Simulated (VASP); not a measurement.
# NiO (rocksalt type) (Fm-3m) in VASP: a series of runs, part 2 of 2

VASP 6.6.1.

### Step 3. Electric field gradients, PBE, collinear spin, ferromagnetic start (9.65 Å³/atom)

This run uses another cell than the first one, of 9.65 Å³/atom.

File INCAR:

```
SYSTEM = NiO
  PREC = Accurate
  ENCUT = 520
  EDIFF = 1E-8
  ISMEAR = -1
  SIGMA = 0.03
  LREAL = .False.
  LASPH = .True.
  NELM = 150
  ALGO = Normal
  ISIF = 2
  LWAVE = .False.
  LCHARG = .False.
  ISPIN = 2
  MAGMOM = 1.5 0
  LORBIT = 11
  LMAXMIX = 4
  GGA = PE
  LEFG = .True.
  NBANDS = 19
```

File KPOINTS:

```
regular mesh
0
Gamma
  16 16 16
  0 0 0
```

File POSCAR:

```
NiO
1.0
    0.0000000000      2.1293583397      2.1293583397
    2.1293583397      0.0000000000      2.1293583397
    2.1293583397      2.1293583397      0.0000000000
Ni O
1 1
Direct
    0.0000000000      0.0000000000      0.0000000000
    0.5000000000      0.5000000000      0.5000000000
```

Potentials or basis: VASP PAW PBE potentials, release 64 (Ni, O).

Run with:

```console
cat potpaw_PBE.64/Ni/POTCAR potpaw_PBE.64/O/POTCAR > POTCAR
mpirun -np 1 vasp_std > vasp.out
```

OUTCAR:

```text
SYSTEM = NiO
   PREC = Accurate
   ENCUT = 520
   EDIFF = 1E-8
   ISMEAR = -1
   LREAL = .False.
   LASPH = .True.
   NELM = 150
   ISIF = 2
   ISPIN = 2
   LORBIT = 11
   GGA = PE

 ion  position               nearest neighbor table
   1  0.000  0.000  0.000-   2 2.13   2 2.13   2 2.13   2 2.13   2 2.13   2 2.13
   2  0.500  0.500  0.500-   1 2.13   1 2.13   1 2.13   1 2.13   1 2.13   1 2.13

  LATTYP: Found a face centered cubic cell.
 ALAT       =     4.2587166794

  Lattice vectors:

 A1 = (   0.0000000000,   2.1293583397,   2.1293583397)
 A2 = (   2.1293583397,   0.0000000000,   2.1293583397)
 A3 = (   2.1293583397,   2.1293583397,   0.0000000000)

Analysis of symmetry for initial positions (statically):
=====================================================================
 Subroutine PRICEL returns:
 Original cell was already a primitive cell.

 Routine SETGRP: Setting up the symmetry group for a
 face centered cubic supercell.

 Subroutine GETGRP returns: Found 48 space group operations
 (whereof 48 operations were pure point group operations)
 out of a pool of 48 trial point group operations.
[... 1271 lines left out ...]
    total drift:                                0.000000     -0.000000     -0.000000

  FREE ENERGIE OF THE ION-ELECTRON SYSTEM (eV)
  ---------------------------------------------------
  free  energy   TOTEN  =       -11.4715431024 eV

  energy  without entropy=      -11.4683403193  energy(sigma->0) =      -11.46994171

 Electric field gradients (V/A^2)
---------------------------------------------------------------------
 ion       V_xx      V_yy      V_zz      V_xy      V_xz      V_yz
---------------------------------------------------------------------
   1      -0.000    -0.000     0.000    -0.003    -0.003    -0.003
   2      -0.000     0.000     0.000    -0.002    -0.002    -0.002
---------------------------------------------------------------------

 Electric field gradients after diagonalization (V/A^2)
 (convention: |V_zz| > |V_xx| > |V_yy|)
----------------------------------------------------------------------
 ion       V_xx      V_yy      V_zz     asymmetry (V_yy - V_xx)/ V_zz
----------------------------------------------------------------------
   1       0.003     0.003    -0.005       0.000
   2       0.002     0.002    -0.004       0.000
----------------------------------------------------------------------

           NMR quadrupolar parameters

 Cq : quadrupolar parameter    Cq=e*Q*V_zz/h
 eta: asymmetry parameters     (V_yy - V_xx)/ V_zz
 Q  : nuclear electric quadrupole moment in mb (millibarn)
----------------------------------------------------------------------
 ion       Cq(MHz)       eta       Q (mb)
----------------------------------------------------------------------
   1      -0.000       0.000       1.000
   2      -0.000       0.000       1.000
----------------------------------------------------------------------

 total charge

# of ion       s       p       d       tot
------------------------------------------
    1        0.315   0.363   8.203   8.880
    2        1.556   3.397   0.000   4.953
--------------------------------------------------
tot          1.871   3.760   8.203  13.833

 magnetization (x)

# of ion       s       p       d       tot
------------------------------------------
    1        0.011   0.014   1.482   1.506
    2        0.027   0.262   0.000   0.289
--------------------------------------------------
tot          0.038   0.276   1.482   1.795
```

It took 2.6 min on 1 thread of AMD EPYC 7R43 (Zen 3), shared host; peak memory 0.17 GiB.

Results:

* Free energy: -11.4715 eV
* Pressure: -5.1 GPa
* Net moment: 1.84 μB per cell
* Site moments: Ni +1.51; O +0.29 μB
* Largest electric field gradient by atom: zero within the noise of the run
* Valence electrons inside the program's atomic spheres: Ni 8.88; O 4.95

Levels at points of the mesh, in eV from the Fermi level:
Spin up:
| k point | band 7 | band 8 | band 9 | band 10 | band 11 | band 12 |
| --- | --- | --- | --- | --- | --- | --- |
| (0.00, 0.00, 0.00) | -2.54 | -2.54 | -2.54 | 1.27 | 17.71 | 18.52 |
| (0.50, 0.00, 0.00) | -1.42 | 0.18 | 0.18 | 5.52 | 9.46 | 13.67 |
| (0.50, 0.50, 0.00) | -2.35 | -1.65 | -1.65 | 5.80 | 10.24 | 12.02 |
Spin down:
```csv
k point,band 5,band 6,band 7,band 8,band 9,band 10
"(0.00, 0.00, 0.00)",-1.69,-1.69,-1.69,-0.43,-0.43,1.63
"(0.50, 0.00, 0.00)",-0.88,-0.88,-0.54,2.17,2.17,5.70
"(0.50, 0.50, 0.00)",-2.55,-0.72,-0.72,-0.05,0.38,6.27
```

Caveat: the cell stands under tension; a cell with one magnetic atom can't hold antiferromagnetic order, which such compounds often take; semilocal functionals often make such compounds metallic where correlation or magnetic order opens a gap, which also shifts bond lengths. With open d or f shells a metallic result of PBE can be an artefact of self-interaction; +U or a hybrid may open a gap.

### Step 4. Electric field gradients, PBE, collinear spin, ferromagnetic start (9.94 Å³/atom)

This run uses another cell than the first one, of 9.94 Å³/atom.

File INCAR:

```
ALGO = Normal
EDIFF = 1E-8
ENCUT = 520
GGA = PE
ISIF = 2
ISMEAR = -1
ISPIN = 2
LASPH = T
LCHARG = F
LEFG = T
LMAXMIX = 4
LORBIT = 11
LREAL = F
LWAVE = F
MAGMOM = 1.5 0
NBANDS = 19
NELM = 150
PREC = Accurate
SIGMA = 0.03
```

File KPOINTS:

```
k-points
0
Gamma
  16 16 16
```

File POSCAR:

```
NiO
1.0
    0.0000000000      2.1498341952      2.1498341952
    2.1498341952      0.0000000000      2.1498341952
    2.1498341952      2.1498341952      0.0000000000
Ni O
1 1
Direct
    0.0000000000      0.0000000000      0.0000000000
    0.5000000000      0.5000000000      0.5000000000
```

Potentials or basis: VASP PAW PBE potentials, release 64 (Ni, O).

Run with:

```console
cat potpaw_PBE.64/Ni/POTCAR potpaw_PBE.64/O/POTCAR > POTCAR
mpirun -np 1 vasp_std > vasp.out
```

OUTCAR:

```text
EDIFF = 1E-8
   ENCUT = 520
   GGA = PE
   ISIF = 2
   ISMEAR = -1
   ISPIN = 2
   LASPH = T
   LORBIT = 11
   LREAL = F
   NELM = 150
   PREC = Accurate

 ion  position               nearest neighbor table
   1  0.000  0.000  0.000-   2 2.15   2 2.15   2 2.15   2 2.15   2 2.15   2 2.15
   2  0.500  0.500  0.500-   1 2.15   1 2.15   1 2.15   1 2.15   1 2.15   1 2.15

  LATTYP: Found a face centered cubic cell.
 ALAT       =     4.2996683904

  Lattice vectors:

 A1 = (   0.0000000000,   2.1498341952,   2.1498341952)
 A2 = (   2.1498341952,   0.0000000000,   2.1498341952)
 A3 = (   2.1498341952,   2.1498341952,   0.0000000000)

Analysis of symmetry for initial positions (statically):
=====================================================================
 Subroutine PRICEL returns:
 Original cell was already a primitive cell.

[... 1276 lines left out ...]
 -----------------------------------------------------------------------------------
    total drift:                                0.000000     -0.000000     -0.000000

  FREE ENERGIE OF THE ION-ELECTRON SYSTEM (eV)
  ---------------------------------------------------
  free  energy   TOTEN  =       -11.4471366530 eV

  energy  without entropy=      -11.4443342137  energy(sigma->0) =      -11.44573543

 Electric field gradients (V/A^2)
---------------------------------------------------------------------
 ion       V_xx      V_yy      V_zz      V_xy      V_xz      V_yz
---------------------------------------------------------------------
   1      -0.000    -0.000    -0.000    -0.002    -0.002    -0.002
   2      -0.000     0.000     0.000    -0.002    -0.002    -0.002
---------------------------------------------------------------------

 Electric field gradients after diagonalization (V/A^2)
 (convention: |V_zz| > |V_xx| > |V_yy|)
----------------------------------------------------------------------
 ion       V_xx      V_yy      V_zz     asymmetry (V_yy - V_xx)/ V_zz
----------------------------------------------------------------------
   1       0.002     0.002    -0.004       0.000
   2       0.002     0.002    -0.004       0.000
----------------------------------------------------------------------

           NMR quadrupolar parameters

 Cq : quadrupolar parameter    Cq=e*Q*V_zz/h
 eta: asymmetry parameters     (V_yy - V_xx)/ V_zz
 Q  : nuclear electric quadrupole moment in mb (millibarn)
----------------------------------------------------------------------
 ion       Cq(MHz)       eta       Q (mb)
----------------------------------------------------------------------
   1      -0.000       0.000       1.000
   2      -0.000       0.000       1.000
----------------------------------------------------------------------

 total charge

# of ion       s       p       d       tot
------------------------------------------
    1        0.307   0.344   8.182   8.833
    2        1.556   3.385   0.000   4.941
--------------------------------------------------
tot          1.863   3.729   8.182  13.774

 magnetization (x)

# of ion       s       p       d       tot
------------------------------------------
    1        0.011   0.013   1.516   1.540
    2        0.026   0.274   0.000   0.300
--------------------------------------------------
tot          0.036   0.288   1.516   1.840
```

Wall time 2 min (1 thread of AMD EPYC 7R43 (Zen 3), shared host); peak memory 0.17 GiB.

What came out:

```yaml
Free_energy: -11.4471 eV
Pressure: -9.1 GPa
Net_moment: 1.89 μB per cell
Site_moments: Ni +1.54; O +0.30 μB
Largest_electric_field_gradient_by_atom: zero within the noise of the run
Valence_electrons_inside_the_program's_atomic_spheres: Ni 8.83; O 4.94
```

Levels at points of the mesh, in eV from the Fermi level:
Spin up:
```csv
k point,band 5,band 6,band 7,band 8,band 9,band 10,band 11,band 12,band 13,band 14
"(0.00, 0.00, 0.00)",-2.55,-2.55,-2.48,-2.48,-2.48,1.16,17.65,18.34,18.34,18.34
"(0.50, 0.00, 0.00)",-1.92,-1.92,-1.41,0.13,0.13,5.50,9.23,13.52,13.52,20.26
"(0.50, 0.50, 0.00)",-3.19,-2.80,-2.39,-1.64,-1.64,5.65,10.10,11.94,15.69,15.69
```
Spin down:
```csv
k point,band 5,band 6,band 7,band 8,band 9,band 10
"(0.00, 0.00, 0.00)",-1.61,-1.61,-1.61,-0.35,-0.35,1.53
"(0.50, 0.00, 0.00)",-0.84,-0.84,-0.51,2.16,2.16,5.67
"(0.50, 0.50, 0.00)",-2.42,-0.70,-0.70,0.02,0.40,6.13
```

Caveat: the cell stands under tension; a cell with one magnetic atom can't hold antiferromagnetic order, which such compounds often take; semilocal functionals often make such compounds metallic where correlation or magnetic order opens a gap, which also shifts bond lengths. With open d or f shells a metallic result of PBE can be an artefact of self-interaction; +U or a hybrid may open a gap.

### Step 5. The runs side by side

```csv
cell,gap on the mesh (eV),pressure (GPa),moment (μB)
"a = 2.982 Å, angles 60.0°, 2 atoms",none,-0.4,1.78
"a = 3.011 Å, angles 60.0°, 2 atoms",none,-5.1,1.84
"a = 3.040 Å, angles 60.0°, 2 atoms",none,-9.1,1.89
```

Alike in all rows: task electric field gradients; level PBE; potentials or basis VASP PAW PBE potentials, release 64 (Ni, O); spin collinear, ferromagnetic start; k mesh 16 × 16 × 16; cutoff (eV) 520; smearing fermi-dirac 0.03 eV.

Caveats: a cell with one magnetic atom can't hold antiferromagnetic order, which such compounds often take; semilocal functionals often make such compounds metallic where correlation or magnetic order opens a gap, which also shifts bond lengths; the cell stands under tension (at least some runs).

Total energies depend on the potentials used, so only differences within one code and one set of settings carry meaning.
